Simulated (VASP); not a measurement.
A run of VASP 6.6.1 is set up as follows.

Contents of INCAR:

```
PREC     = Accurate       # precision mode
ENCUT    = 520            # plane-wave cutoff, eV
EDIFF    = 1E-6           # SCF threshold, eV
ISMEAR   = -1             # smearing method
SIGMA    = 0.052          # smearing width, eV
LREAL    = False          # projectors in reciprocal space
LASPH    = True           # aspherical terms in the spheres
NELM     = 120            # most SCF steps
ALGO     = Normal         # electronic algorithm
ISIF     = 2              # what is computed and relaxed
LWAVE    = False          # write WAVECAR
LCHARG   = True           # write CHGCAR
GGA      = PS             # functional
LELF     = True           # ELF
LVHAR    = True         
NBANDS   = 16             # bands
GGA_COMPAT= False
```

File KPOINTS:

```
regular mesh
0
Gamma
  4 4 4
```

POSCAR

```
Mg2SO
1.0
    1.8137100000      1.0471460000      6.0853200000
   -1.8137100000      1.0471460000      6.0853200000
    0.0000000000     -2.0942920000      6.0853200000
O S Mg
1 1 2
Direct
    0.0158892083     -0.0141707241     -0.0015234247
    0.5024707369      0.5235777496      0.4813424148
    0.6684115620      0.5861497892      0.6364675512
    0.1027056972      0.1466653159      0.0854946965
```

Potentials or basis: VASP PAW PBE potentials, release 64 (O, S, Mg).

The run is started by

```console
$ cat potpaw_PBE.64/O/POTCAR potpaw_PBE.64/S/POTCAR potpaw_PBE.64/Mg/POTCAR > POTCAR
$ mpirun -np 1 vasp_std > vasp.out
```

Problem. Predict the band gap on the k mesh.

Solution. 1.58 eV.

Problem. Predict the largest force.

Solution. 1.115 eV/Å.

Problem. Predict the pressure.

Solution. -1.6 GPa.

Forces in eV/Å, atoms in the order of the input:
```
O    0.049  0.000  0.117
S   -0.318  0.108 -0.248
Mg  -0.195  0.088  1.094
Mg   0.465 -0.196 -0.963
```

Caveat: the k points lie up to 0.51 Å⁻¹ apart; the atoms stand as in a frame of molecular dynamics; the PAW data sets were made with another functional, which shifts forces and pressure a little.

Timing: the PBEsol single point behind this (4 atoms in its input) took 1.8 min of wall time on one MPI rank of Intel Xeon 8481C. The host was shared, so the time is rough.
